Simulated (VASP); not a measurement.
A run of VASP 6.6.1 is set up as follows.

INCAR

```
PREC = Accurate ; ENCUT = 500
EDIFF = 1E-7 ; ISMEAR = 0
SIGMA = 0.1 ; LREAL = F
LASPH = T ; NELM = 200
ALGO = Normal ; ISIF = 3
LWAVE = F ; LCHARG = F
GGA = PE ; IBRION = 2
NSW = 100 ; EDIFFG = -0.01
GGA_COMPAT = F ; NELMIN = 4
LMAXMIX = 6
```

Contents of KPOINTS:

```
Automatic mesh
0
Gamma
  12 12 14
```

The input POSCAR:

```
HoTeI
1.0
    5.5574440495      0.0000000000      0.0000000000
   -2.7787220248      4.8128877270      0.0000000000
    0.0000000000      0.0000000000      3.4933955867
Ho Te I
1 1 1
Direct
    0.6666666667      0.3333333333      0.0000000000
    0.0000000000      0.0000000000      0.5000000000
    0.3333333333      0.6666666667      0.5000000000
```

Potentials or basis: VASP PAW PBE potentials, release 64 (Ho_3, Te, I), 4f in core.

Command:

```sh
$ cat potpaw_PBE.64/Ho_3/POTCAR potpaw_PBE.64/Te/POTCAR potpaw_PBE.64/I/POTCAR > POTCAR
$ mpirun -np 1 vasp_std > vasp.out
```

Q: What does it give for the relaxed volume?

A: 31.13 Å³/atom.

Q: Predict the relaxed cell.

A: a = 5.599 Å, b = 5.599 Å, c = 3.441 Å, α = 90.00°, β = 90.00°, γ = 120.00°.

Final structure:
```
Ho Te I
1.0
     5.59856    0.00000    0.00000
    -2.79928    4.84849    0.00000
     0.00000    0.00000    3.44089
Ho Te I
1 1 1
Cartesian
  2.7993 1.6162 3.4409
  0.0000 0.0000 1.7204
  0.0000 3.2323 1.7204
```

Caveat: spin-orbit coupling is left out, which moves the levels of the heavy elements; the 4f electrons are frozen in the core, so they carry no moment and show no levels; the run has no spin polarisation. Spin polarisation is off, so any magnetic state and its effect on volume and gap are missing.

Run time: the PBE cell relaxation behind this (3 atoms in its input) needed 4.5 min (wall time) on one MPI rank of AMD EPYC 9R45 (Zen 5). The host was shared with other jobs, which can slow a run.
